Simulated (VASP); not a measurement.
# GaSi2S2 (P-3m1) in VASP: a series of runs

The runs below take GaSi2S2 through single point, with PBE.

Program: VASP 6.6.1. These are calculated values, not measurements. Logs are shortened: lines on timing, memory, paths and dates and some standing lists are left out, and cuts for length are marked.

## 1. The cell of the first run

Symmetry: P-3m1, No. 164, trigonal system. Conventional cell: a = 4.555 Å, b = 4.555 Å, c = 5.477 Å, α = 90.00°, β = 90.00°, γ = 120.00°. Within 4.0 Å of Ga (site symmetry -3m) lie 6 Si at 3.00 Å and 6 S at 3.19 Å. Within 2.9 Å of Si (site symmetry 3m) lie 4 S at 2.23 to 2.65 Å. S (site symmetry 3m) has 4 Si at 2.23 to 2.65 Å within 2.9 Å.

## 2. Single point, PBE

The input, INCAR:

```
SYSTEM = GaSi2S2
  ALGO = Normal
  EDIFF = 1E-6
  ENCUT = 500
  GGA = PE
  GGA_COMPAT = .FALSE.
  ISIF = 2
  ISMEAR = 0
  LASPH = .TRUE.
  LCHARG = .FALSE.
  LREAL = .FALSE.
  LWAVE = .FALSE.
  NBANDS = 24
  NELM = 120
  PREC = Accurate
  SIGMA = 0.2
```

The input, KPOINTS:

```
k-points
0
G
  4 4 3
  0 0 0
```

The input, POSCAR:

```
GaSi2S2
1.0
    4.5548313803     -0.0000000031      0.0000000000
   -2.2774156875      3.9445996868      0.0000000000
    0.0000000000      0.0000000000      5.4765748407
Ga Si S
1 2 2
Direct
    0.0000000000      0.0000000000      0.5000000000
    0.6666666667      0.3333333333      0.2346494887
    0.3333333333      0.6666666667      0.7653505113
    0.3333333333      0.6666666667      0.1718723267
    0.6666666667      0.3333333333      0.8281276733
```

Potentials or basis: VASP PAW PBE potentials, release 64 (Ga_d, Si, S).

Command:

```bash
cat potpaw_PBE.64/Ga_d/POTCAR potpaw_PBE.64/Si/POTCAR potpaw_PBE.64/S/POTCAR > POTCAR
mpirun -np 1 vasp_std > vasp.out
```

OUTCAR:

```text
SYSTEM = GaSi2S2
   EDIFF = 1E-6
   ENCUT = 500
   GGA = PE
   ISIF = 2
   ISMEAR = 0
   LASPH = .TRUE.
   LREAL = .FALSE.
   NELM = 120
   PREC = Accurate

 ion  position               nearest neighbor table
   1  0.000  0.000  0.500-   2 3.00   3 3.00   3 3.00   2 3.00   2 3.00   3 3.00
   2  0.667  0.333  0.235-   5 2.23   4 2.65   4 2.65   4 2.65   1 3.00   1 3.00   1 3.00
   3  0.333  0.667  0.765-   4 2.23   5 2.65   5 2.65   5 2.65   1 3.00   1 3.00   1 3.00
   4  0.333  0.667  0.172-   3 2.23   2 2.65   2 2.65   2 2.65
   5  0.667  0.333  0.828-   2 2.23   3 2.65   3 2.65   3 2.65

  LATTYP: Found a hexagonal cell.
 ALAT       =     4.5548313803
 C/A-ratio  =     1.2023660995

  Lattice vectors:

 A1 = (   4.5548313803,  -0.0000000031,   0.0000000000)
 A2 = (  -2.2774156875,   3.9445996868,   0.0000000000)
 A3 = (   0.0000000000,   0.0000000000,   5.4765748407)

Analysis of symmetry for initial positions (statically):
=====================================================================
 Subroutine PRICEL returns:
 Original cell was already a primitive cell.

 Routine SETGRP: Setting up the symmetry group for a
 hexagonal supercell.

 Subroutine GETGRP returns: Found 12 space group operations
 (whereof 12 operations were pure point group operations)
 out of a pool of 24 trial point group operations.

The static configuration has the point symmetry D_3d.

Analysis of symmetry for dynamics (positions and initial velocities):
=====================================================================
 Subroutine PRICEL returns:
 Original cell was already a primitive cell.

 Routine SETGRP: Setting up the symmetry group for a
 hexagonal supercell.

 Subroutine GETGRP returns: Found 12 space group operations
 (whereof 12 operations were pure point group operations)
 out of a pool of 24 trial point group operations.

The dynamic configuration has the point symmetry D_3d.

 Subroutine INISYM returns: Found 12 space group operations
 (whereof 12 operations are pure point group operations),
 and found     1 'primitive' translations

----------------------------------------------------------------------------------------

                                     Primitive cell

  volume of cell :      98.3975

  direct lattice vectors                    reciprocal lattice vectors
     4.554831380 -0.000000003  0.000000000     0.219547096  0.126755575  0.000000000
    -2.277415688  3.944599687  0.000000000     0.000000000  0.253511149  0.000000000
     0.000000000  0.000000000  5.476574841     0.000000000  0.000000000  0.182595880

  length of vectors
     4.554831380  4.554831380  5.476574841     0.253511149  0.253511149  0.182595880

  position of ions in fractional coordinates (direct lattice)
     0.000000000  0.000000000  0.500000000
     0.666666667  0.333333333  0.234649489
     0.333333333  0.666666667  0.765350511
     0.333333333  0.666666667  0.171872327
     0.666666667  0.333333333  0.828127673

  ion indices of the primitive-cell ions
   primitive index   ion index
                 1           1
                 2           2
                 3           3
                 4           4
                 5           5

----------------------------------------------------------------------------------------

 KPOINTS: k-points

Automatic generation of k-mesh.
 Grid dimensions read from file:
 generate k-points for:    4    4    3

 Generating k-lattice:

  Cartesian coordinates                     Fractional coordinates (reciprocal lattice)
     0.054886774  0.031688894  0.000000000     0.250000000  0.000000000  0.000000000
     0.000000000  0.063377787  0.000000000     0.000000000  0.250000000  0.000000000
     0.000000000  0.000000000  0.060865293     0.000000000  0.000000000  0.333333333

  Length of vectors
     0.063377787  0.063377787  0.060865293

  Shift w.r.t. Gamma in fractional coordinates (k-lattice)
     0.000000000  0.000000000  0.000000000

 Subroutine IBZKPT returns following result:
 ===========================================

 Found      9 irreducible k-points:

 Following reciprocal coordinates:
            Coordinates               Weight
  0.000000  0.000000  0.000000      1.000000
  0.250000  0.000000  0.000000      6.000000
  0.500000  0.000000  0.000000      3.000000
  0.250000  0.250000  0.000000      6.000000
  0.000000  0.000000  0.333333      2.000000
  0.250000  0.000000  0.333333      6.000000
 -0.000000  0.250000  0.333333      6.000000
  0.500000  0.000000  0.333333      6.000000
  0.250000  0.250000  0.333333     12.000000
   k-points           NKPTS =      9   k-points in BZ     NKDIM =      9   number of bands    NBANDS=     24
   number of dos      NEDOS =    301   number of ions     NIONS =      5
   total plane-waves  NPLWV =  51840
   dimension x,y,z NGX =    36 NGY =   36 NGZ =   40
   dimension x,y,z NGXF=    72 NGYF=   72 NGZF=   80
   ions per type =               1   2   2
   NGX,Y,Z   is equivalent  to a cutoff of  13.14, 13.14, 12.14 a.u.
   NGXF,Y,Z  is equivalent  to a cutoff of  26.28, 26.28, 24.28 a.u.
 SYSTEM =  GaSi2S2
   PREC   = accura    normal or accurate (medium, high low for compatibility)
   ISTART =      0    job   : 0-new  1-cont  2-samecut
   ICHARG =      2    charge: 1-file 2-atom 10-const
   ISPIN  =      1    spin polarized calculation?
   LNONCOLLINEAR =      F non collinear calculations
   LSORBIT =      F    spin-orbit coupling
   LASPH  =      T    aspherical Exc in radial PAW
   ENCUT  =  500.0 eV  36.75 Ry    6.06 a.u.   8.30  8.30  9.99*2*pi/ulx,y,z
   NELM   =    120;   NELMIN=  2; NELMDL= -5     # of ELM steps
   EDIFF  = 0.1E-05   stopping-criterion for ELM
   LREAL  =      F    real-space projection
   EDIFFG = 0.1E-04   stopping-criterion for IOM
   NSW    =      0    number of steps for IOM
   IBRION =     -1    ionic relax: 0-MD 1-quasi-New 2-CG
   NFREE  =      0    steps in history (QN), initial steepest desc. (CG)
   ISIF   =      2    stress and relaxation
   ISYM   =      2    0-nonsym 1-usesym 2-fastsym
   POTIM  = 0.5000    time-step for ionic-motion
   TEBEG  =    0.0;   TEEND  =   0.0 temperature during run
   PSTRESS=    0.0 pullay stress
   NELECT =      33.0000    total number of electrons
   NUPDOWN=      -1.0000    fix difference up-down
   EMIN   =  10.00;   EMAX   =-10.00  energy-range for DOS
   EFERMI =   0.00;   METHOD = LEGACY
   ISMEAR =     0;   SIGMA  =   0.20  broadening in eV -4-tet -1-fermi 0-gaus
   EFERMI_NEDOS =   21; number of points for ismear=-14 and -15
   IALGO  =     38    algorithm
   IMIX   =      4    mixing-type and parameters
     AMIX     =   0.40;   BMIX     =  1.00
     AMIX_MAG =   1.60;   BMIX_MAG =  1.00
  volume/ion in A,a.u.               =      19.68       132.80
  Fermi-wavevector in a.u.,A,eV,Ry     =   1.137413  2.149398 17.601960  1.293708
  Thomas-Fermi vector in A             =   2.274118
   LORBIT       =      0    0 simple, 1 ext, 2 COOP (PROOUT), +10 PAW based schemes
   GGA     = PE    functional components
   LHFCALC =     F    Hartree Fock is set to
   AEXX    =    0.0000 exact exchange contribution
   IVDW    =     0    specifies the selected vdW correction
   LEPSILON=     F    determine dielectric tensor
   LRPA    =     F    only Hartree local field effects (RPA)
 non-spin polarized calculation
 Gauss-broadening in eV      SIGMA  =   0.20
  energy-cutoff  :      500.00
  volume of cell :       98.40
 maximum number of plane-waves:      2508
 NGX is ok and might be reduce to    36
   NGX = 17   NGY = 17   NGZ = 19

 number of electron      33.0000001 magnetization

 Free energy of the ion-electron system (eV)
  ---------------------------------------------------
  ext. energy  EPLUGINS =         0.00000000
  ---------------------------------------------------
  free energy    TOTEN  =       -20.90602202 eV

  energy without entropy =      -20.85283133  energy(sigma->0) =      -20.87942667

 E-fermi :   5.9320     XC(G=0):  -9.9430

 val. band max:        5.9002802466   @ k =  -0.0000   0.2500   0.3333
 cond. band min:       5.9881875554   @ k =   0.0000   0.0000   0.3333
 fundamental gap:      0.0879073089
 Fermi energy:         5.9319719450

 k-point     1 :       0.0000    0.0000    0.0000
  band No.  band energies     occupation
      1      -9.2756      2.00000
      2      -8.9703      2.00000
      3      -8.9703      2.00000
      4      -8.9691      2.00000
      5      -8.9475      2.00000
      6      -8.9475      2.00000
[... 16 lines left out ...]
     23      10.0040      0.00000
     24      10.0284      0.00000

 k-point     2 :       0.2500    0.0000    0.0000
  band No.  band energies     occupation
      1      -8.9817      2.00000
      2      -8.9712      2.00000
      3      -8.9708      2.00000
      4      -8.9644      2.00000
      5      -8.9432      2.00000
      6      -8.9232      2.00000
[... 16 lines left out ...]
     23      10.8857      0.00000
     24      11.2249      0.00000

 k-point     3 :       0.5000    0.0000    0.0000
  band No.  band energies     occupation
      1      -8.9875      2.00000
      2      -8.9715      2.00000
      3      -8.9675      2.00000
      4      -8.9602      2.00000
      5      -8.9387      2.00000
      6      -8.3639      2.00000
[... 16 lines left out ...]
     23      11.5261      0.00000
     24      11.8314      0.00000
[... 109 lines left out ...]
 k-point     8 :       0.5000    0.0000    0.3333
  band No.  band energies     occupation
      1      -9.0146      2.00000
      2      -8.9720      2.00000
      3      -8.9663      2.00000
      4      -8.9576      2.00000
      5      -8.9387      2.00000
      6      -8.2169      2.00000
[... 16 lines left out ...]
     23      10.6248      0.00000
     24      11.0421      0.00000

 k-point     9 :       0.2500    0.2500    0.3333
  band No.  band energies     occupation
      1      -9.0045      2.00000
      2      -8.9784      2.00000
      3      -8.9635      2.00000
      4      -8.9560      2.00000
      5      -8.9451      2.00000
      6      -8.2378      2.00000
[... 16 lines left out ...]
     23      10.8721      0.00000
     24      11.4774      0.00000

------------------------ aborting loop because EDIFF is reached ----------------------------------------

  FORCE on cell =-STRESS in cart. coord.  units (eV):
  Direction    XX          YY          ZZ          XY          YZ          ZX
  --------------------------------------------------------------------------------------
  -------------------------------------------------------------------------------------
  Total        0.1053122      0.1053122     -0.0251910     -0.0000000      0.0000000     -0.0000000
  in kB        1.7147662      1.7147662     -0.4101769     -0.0000000      0.0000000     -0.0000000
  external PRESSURE =       1.0064518 kB  Pullay stress =       0.0000000 kB

 VOLUME and BASIS-vectors are now :
 -----------------------------------------------------------------------------
  energy-cutoff  :      500.00
  volume of cell :       98.40
      direct lattice vectors                 reciprocal lattice vectors
     4.554831380 -0.000000003  0.000000000     0.219547096  0.126755575  0.000000000
    -2.277415688  3.944599687  0.000000000     0.000000000  0.253511149  0.000000000
     0.000000000  0.000000000  5.476574841     0.000000000  0.000000000  0.182595880

 POSITION                                       TOTAL-FORCE (eV/Angst)
 -----------------------------------------------------------------------------------
      0.00000      0.00000      2.73829        -0.000000      0.000000      0.000000
      2.27742      1.31487      1.28508        -0.000000      0.000000     -0.021580
      0.00000      2.62973      4.19150         0.000000      0.000000      0.021580
      0.00000      2.62973      0.94127         0.000000     -0.000000     -0.021263
      2.27742      1.31487      4.53530        -0.000000      0.000000      0.021263
 -----------------------------------------------------------------------------------
    total drift:                                0.000000      0.000000     -0.000000

  FREE ENERGIE OF THE ION-ELECTRON SYSTEM (eV)
  ---------------------------------------------------
  free  energy   TOTEN  =       -20.9060220174 eV

  energy  without entropy=      -20.8528313304  energy(sigma->0) =      -20.87942667
```

It took 11 s on 1 thread of AMD EPYC 9R45 (Zen 5), shared host; peak memory 0.19 GiB.

Results:

| Property | Result |
| --- | --- |
| Free energy | -20.9060 eV |
| Pressure | 0.1 GPa |
| Largest force | 0.022 eV/Å |

Forces in eV/Å, atoms in the order of the input:
```
Ga   0.000  0.000  0.000
Si   0.000  0.000 -0.022
Si   0.000  0.000  0.022
S    0.000  0.000 -0.021
S    0.000  0.000  0.021
```

Levels at points of the mesh, in eV from the Fermi level:
```csv
k point,band 12,band 13,band 14,band 15,band 16,band 17,band 18,band 19,band 20,band 21
"(0.00, 0.00, 0.00)",-4.71,-2.94,-2.94,-1.93,-0.77,-0.71,-0.71,2.05,2.05,3.35
"(0.50, 0.00, 0.00)",-5.70,-3.15,-2.99,-2.09,-1.50,0.62,0.94,2.41,4.24,4.39
```

Caveat: the k points lie up to 0.40 Å⁻¹ apart.

## 3. Single point, PBE

This run uses another cell than the first one, of 20.87 Å³/atom, 1.060 times its volume.

The input, INCAR:

```
PREC = Accurate ; ENCUT = 500
EDIFF = 1E-6 ; ISMEAR = 0
SIGMA = 0.2 ; LREAL = False
LASPH = True ; NELM = 120
ALGO = Normal ; ISIF = 2
LWAVE = False ; LCHARG = False
GGA = PE ; NBANDS = 24
GGA_COMPAT = False
```

The input, KPOINTS:

```
regular mesh
0
Gamma
  5 5 2
```

The input, POSCAR:

```
GaSi2S2
1.0
    3.9268809663      0.0000000000      0.0000000000
   -1.9634404832      3.4007786745      0.0000000000
    0.0000000000      0.0000000000      7.8135102415
Ga Si S
1 2 2
Direct
    0.0000000000      0.0000000000      0.0000000000
    0.6666666667      0.3333333333      0.5480001728
    0.3333333333      0.6666666667      0.4519998272
    0.6666666667      0.3333333333      0.8257777159
    0.3333333333      0.6666666667      0.1742222841
```

Potentials or basis: VASP PAW PBE potentials, release 64 (Ga_d, Si, S).

Command:

```bash
cat potpaw_PBE.64/Ga_d/POTCAR potpaw_PBE.64/Si/POTCAR potpaw_PBE.64/S/POTCAR > POTCAR
mpirun -np 1 vasp_std > vasp.out
```

Wall time 13 s (1 thread of AMD EPYC 9R45 (Zen 5), shared host); peak memory 0.19 GiB.

Results (log left out):

| Item | Value |
| --- | --- |
| Free energy | -23.1758 eV |
| Pressure | -0.1 GPa |
| Largest force | 0.098 eV/Å |

Forces in eV/Å, atoms in the order of the input:
```
Ga   0.000  0.000  0.000
Si   0.000  0.000  0.069
Si   0.000  0.000 -0.069
S    0.000  0.000 -0.098
S    0.000  0.000  0.098
```

Stress tensor (GPa, compression positive):
```
 0.10  0.00  0.00
 0.00  0.10  0.00
 0.00  0.00 -0.42
```

Levels at points of the mesh, in eV from the Fermi level:
| k point | band 14 | band 15 | band 16 | band 17 | band 18 | band 19 | band 20 | band 21 |
| --- | --- | --- | --- | --- | --- | --- | --- | --- |
| (0.00, 0.00, 0.00) | -2.64 | -0.95 | -0.95 | -0.14 | 0.33 | 2.38 | 2.41 | 2.41 |
| (0.00, 0.00, 0.50) | -2.62 | -1.56 | -1.02 | -1.02 | 0.85 | 1.82 | 2.37 | 2.37 |

Caveat: the k points lie up to 0.40 Å⁻¹ apart.
